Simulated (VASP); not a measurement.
# ZnSnN2 (R3m) in VASP: further runs, part 2 of 2

VASP 6.6.1. Earlier steps stand in the parts before.

## (3) Single point, PBEsol

The input, INCAR:

```
PREC = Accurate
ENCUT = 600
EDIFF = 1E-6
ISMEAR = 1
SIGMA = 0.001
LREAL = False
LASPH = True
NELM = 120
ALGO = Normal
ISIF = 2
LWAVE = False
LCHARG = True
GGA = PS
LELF = True
LVHAR = True
NBANDS = 26
GGA_COMPAT = False
```

The input, KPOINTS:

```
regular mesh
0
Gamma
  6 6 6
```

The input, POSCAR:

```
ZnSnN2
1.0
    1.6938911208      0.9779684946      5.4691800158
   -1.6938911208      0.9779684946      5.4691800158
    0.0000000000     -1.9559369891      5.4691800158
Zn Sn N
1 1 2
Direct
    1.0054824419      0.0054824419      0.0054824419
    0.4950926469      0.4950926469      0.4950926469
    0.3722977454      0.3722977454      0.3722977454
    0.8771271658      0.8771271658      0.8771271658
```

Potentials or basis: VASP PAW PBE potentials, release 64 (Zn, Sn_d, N).

Run with:

```
$ cat potpaw_PBE.64/Zn/POTCAR potpaw_PBE.64/Sn_d/POTCAR potpaw_PBE.64/N/POTCAR > POTCAR
$ mpirun -np 1 vasp_std > vasp.out
```

OUTCAR:

```text
PREC = Accurate
   ENCUT = 600
   EDIFF = 1E-6
   ISMEAR = 1
   LREAL = False
   LASPH = True
   NELM = 120
   ISIF = 2
   GGA = PS

 ion  position               nearest neighbor table
   1  0.005  0.005  0.005-   3 2.03   3 2.03   3 2.03   4 2.11   2 3.22   2 3.22   2 3.22
   2  0.495  0.495  0.495-   3 2.01   4 2.11   4 2.11   4 2.11   1 3.22   1 3.22   1 3.22
   3  0.372  0.372  0.372-   2 2.01   1 2.03   1 2.03   1 2.03
   4  0.877  0.877  0.877-   1 2.11   2 2.11   2 2.11   2 2.11

  LATTYP: Found a trigonal (rhomboedric) cell.
 ALAT       =     5.8084093822
 COS(alpha) =     0.8299069604

  Lattice vectors:

 A1 = (   1.6938911208,   0.9779684946,   5.4691800158)
 A2 = (  -1.6938911208,   0.9779684946,   5.4691800158)
 A3 = (   0.0000000000,  -1.9559369891,   5.4691800158)

Analysis of symmetry for initial positions (statically):
=====================================================================
 Subroutine PRICEL returns:
 Original cell was already a primitive cell.

 Routine SETGRP: Setting up the symmetry group for a
[... 170 lines left out ...]

  energy without entropy =      -22.79641040  energy(sigma->0) =      -22.79641294

 E-fermi :   5.8931     XC(G=0): -11.2652

 val. band max:        5.8928132732   @ k =   0.1667   0.1667   0.1667
 cond. band min:       5.9250104845   @ k =   0.0000   0.0000   0.0000
 fundamental gap:      0.0321972113
 Fermi energy:         5.8931248161

 k-point     1 :       0.0000    0.0000    0.0000
  band No.  band energies     occupation
      1     -16.0768      2.00000
      2     -16.0041      2.00000
      3     -16.0041      2.00000
      4     -15.7589      2.00000
      5     -15.7589      2.00000
      6     -10.8274      2.00000
[... 685 lines left out ...]
     25      15.6824      0.00000
     26      16.8680      0.00000

 [... further k-points ...]

------------------------ aborting loop because EDIFF is reached ----------------------------------------

  FORCE on cell =-STRESS in cart. coord.  units (eV):
  Direction    XX          YY          ZZ          XY          YZ          ZX
  --------------------------------------------------------------------------------------
  -------------------------------------------------------------------------------------
  Total       -0.1872260     -0.1872260     -0.0536899      0.0000000     -0.0000000      0.0000000
  in kB       -5.5181437     -5.5181437     -1.5824126      0.0000000     -0.0000000      0.0000000
  external PRESSURE =      -4.2062333 kB  Pullay stress =       0.0000000 kB

 VOLUME and BASIS-vectors are now :
 -----------------------------------------------------------------------------
  energy-cutoff  :      600.00
  volume of cell :       54.36
      direct lattice vectors                 reciprocal lattice vectors
     1.693891121  0.977968495  5.469180016     0.295178358  0.170421305  0.060947589
    -1.693891121  0.977968495  5.469180016    -0.295178358  0.170421305  0.060947589
     0.000000000 -1.955936989  5.469180016     0.000000000 -0.340842609  0.060947589

 POSITION                                       TOTAL-FORCE (eV/Angst)
 -----------------------------------------------------------------------------------
      0.00000      0.00000      0.08995         0.000000      0.000000      0.015152
      0.00000      0.00000      8.12325         0.000000     -0.000000     -0.001569
      0.00000      0.00000      6.10849         0.000000     -0.000000     -0.185190
      0.00000      0.00000     14.39150         0.000000      0.000000      0.171607
 -----------------------------------------------------------------------------------
    total drift:                               -0.000000      0.000000     -0.000401

  FREE ENERGIE OF THE ION-ELECTRON SYSTEM (eV)
  ---------------------------------------------------
  free  energy   TOTEN  =       -22.7964142159 eV

  energy  without entropy=      -22.7964103954  energy(sigma->0) =      -22.79641294
```

OSZICAR:

```text
N       E                     dE             d eps       ncg     rms          rms(c)
DAV:   1     0.331604292015E+03    0.33160E+03   -0.19727E+04  1674   0.230E+03
DAV:   2     0.196678788913E+02   -0.31194E+03   -0.29581E+03  1680   0.496E+02
DAV:   3    -0.246441496630E+02   -0.44312E+02   -0.43454E+02  1922   0.169E+02
DAV:   4    -0.264393691176E+02   -0.17952E+01   -0.17847E+01  1932   0.357E+01
DAV:   5    -0.264677435710E+02   -0.28374E-01   -0.28367E-01  1912   0.485E+00    0.125E+01
DAV:   6    -0.226886452149E+02    0.37791E+01   -0.78626E+00  2620   0.672E+01    0.676E+00
DAV:   7    -0.228618414382E+02   -0.17320E+00   -0.27410E+00  1716   0.127E+01    0.394E+00
DAV:   8    -0.228201205669E+02    0.41721E-01   -0.35007E-01  2202   0.538E+00    0.117E+00
DAV:   9    -0.227955031885E+02    0.24617E-01   -0.75672E-02  2534   0.385E+00    0.312E-01
DAV:  10    -0.227963056133E+02   -0.80242E-03   -0.10533E-02  1746   0.714E-01    0.168E-01
DAV:  11    -0.227964317398E+02   -0.12613E-03   -0.45743E-04  2182   0.289E-01    0.465E-02
DAV:  12    -0.227964145202E+02    0.17220E-04   -0.10070E-04  2296   0.152E-01    0.186E-02
DAV:  13    -0.227964137213E+02    0.79899E-06   -0.14334E-05  1776   0.343E-02    0.754E-03
DAV:  14    -0.227964142159E+02   -0.49466E-06   -0.32178E-06  1776   0.189E-02
   1 F= -.22796414E+02 E0= -.22796413E+02  d E =-.382050E-05
```

stdout:

```text
POSCAR found type information on POSCAR ZnSnN
 POSCAR found :  3 types and       4 ions
 scaLAPACK will be used
 -----------------------------------------------------------------------------
|                                                                             |
|                                                                             |
|     You enforced a specific xc type in the INCAR file but a different       |
|     I HOPE YOU KNOW WHAT YOU ARE DOING!                                     |
|                                                                             |
 -----------------------------------------------------------------------------

 LDA part: xc-table for (Slater+PW92), standard interpolation
 POSCAR, INCAR and KPOINTS ok, starting setup
 FFT: planning ... GRIDC
 FFT: planning ... GRID_SOFT
 FFT: planning ... GRID
 WAVECAR not read
 entering main loop
```

Wall time 68 s (1 thread of Intel Xeon 8481C, shared host); peak memory 0.36 GiB.

What came out:

```
Free energy            : -22.7964 eV
Pressure               : -0.4 GPa
Largest force          : 0.185 eV/Å
Band gap on the k mesh : zero (bands 18 and 19 overlap by 0.03 eV)
```

Forces in eV/Å, atoms in the order of the input:
```
Zn   0.000  0.000  0.015
Sn   0.000  0.000 -0.002
N    0.000  0.000 -0.185
N    0.000  0.000  0.172
```

Stress tensor (GPa, compression positive):
```
-0.55  0.00  0.00
 0.00 -0.55  0.00
 0.00  0.00 -0.16
```

Caveat: the k points lie up to 0.36 Å⁻¹ apart; semilocal functionals underestimate gaps, and a narrow one can read as zero; the PAW data sets were made with another functional, which shifts forces and pressure a little; spin-orbit coupling is left out, which moves the levels of the heavy elements.

## (4) Single point, PBEsol

The input, INCAR:

```
SYSTEM = ZnSnN2
PREC     = Accurate       ! precision mode
ENCUT    = 600            ! plane-wave cutoff, eV
EDIFF    = 1E-6           ! SCF threshold, eV
ISMEAR   = -1             ! smearing method
SIGMA    = 0.02           ! smearing width, eV
LREAL    = .FALSE.        ! projectors in reciprocal space
LASPH    = .TRUE.         ! aspherical terms in the spheres
NELM     = 120            ! most SCF steps
ALGO     = Normal         ! electronic algorithm
ISIF     = 2              ! what is computed and relaxed
LWAVE    = .FALSE.        ! write WAVECAR
LCHARG   = .FALSE.        ! write CHGCAR
GGA      = PS             ! functional
NBANDS   = 26             ! bands
GGA_COMPAT= .FALSE.
```

The input, KPOINTS:

```
Automatic mesh
0
Gamma
  6 6 6
  0.5 0.5 0.5
```

POSCAR is that of step 3.

Run with:

```
$ cat potpaw_PBE.64/Zn/POTCAR potpaw_PBE.64/Sn_d/POTCAR potpaw_PBE.64/N/POTCAR > POTCAR
$ mpirun -np 1 vasp_std > vasp.out
```

It took 87 s on 1 thread of Intel Xeon 8481C, shared host; peak memory 0.35 GiB.

It converged, with:

```
Free energy            : -22.7965 eV
Pressure               : -0.5 GPa
Largest force          : 0.181 eV/Å
Band gap on the k mesh : zero (filled and empty bands touch)
```

Forces on the atoms (eV/Å):
```
Zn   0.000  0.000  0.025
Sn   0.000  0.000 -0.032
N    0.000  0.000 -0.174
N    0.000  0.000  0.181
```

Stress tensor (GPa, compression positive):
```
-0.59  0.00  0.00
 0.00 -0.59  0.00
 0.00  0.00 -0.36
```

Levels at points of the mesh, in eV from the Fermi level:
```tsv
k point	band 14	band 15	band 16	band 17	band 18	band 19	band 20	band 21	band 22	band 23
(0.08, 0.08, 0.08)	-2.75	-2.75	-1.49	-0.55	0.00	0.00	2.83	6.46	6.85	6.85
```

Caveat: the k points lie up to 0.36 Å⁻¹ apart; semilocal functionals underestimate gaps, and a narrow one can read as zero; the PAW data sets were made with another functional, which shifts forces and pressure a little; spin-orbit coupling is left out, which moves the levels of the heavy elements.

## (5) The runs side by side

| k mesh | smearing | gap on the mesh (eV) | pressure (GPa) | largest force (eV/Å) |
| --- | --- | --- | --- | --- |
| 6 × 6 × 6 | fermi-dirac 0.02 eV | none | -0.4 | 0.19 |
| 6 × 6 × 6 | methfessel-paxton 0.001 eV | none | -0.4 | 0.19 |
| 6 × 6 × 6, shifted | fermi-dirac 0.02 eV | none | -0.5 | 0.18 |

Alike in all rows: task single point; level PBEsol; potentials or basis VASP PAW PBE potentials, release 64 (Zn, Sn_d, N); no spin polarisation; cell as given; cutoff (eV) 600.

Caveats: all runs use coarse meshes; semilocal functionals underestimate gaps, and a narrow one can read as zero; the PAW data sets were made with another functional, which shifts forces and pressure a little; spin-orbit coupling is left out, which moves the levels of the heavy elements.

Absolute energies hang on the potentials; compare differences alone.

The gap in the log of VASP goes by the Fermi energy; the results here count the filled bands.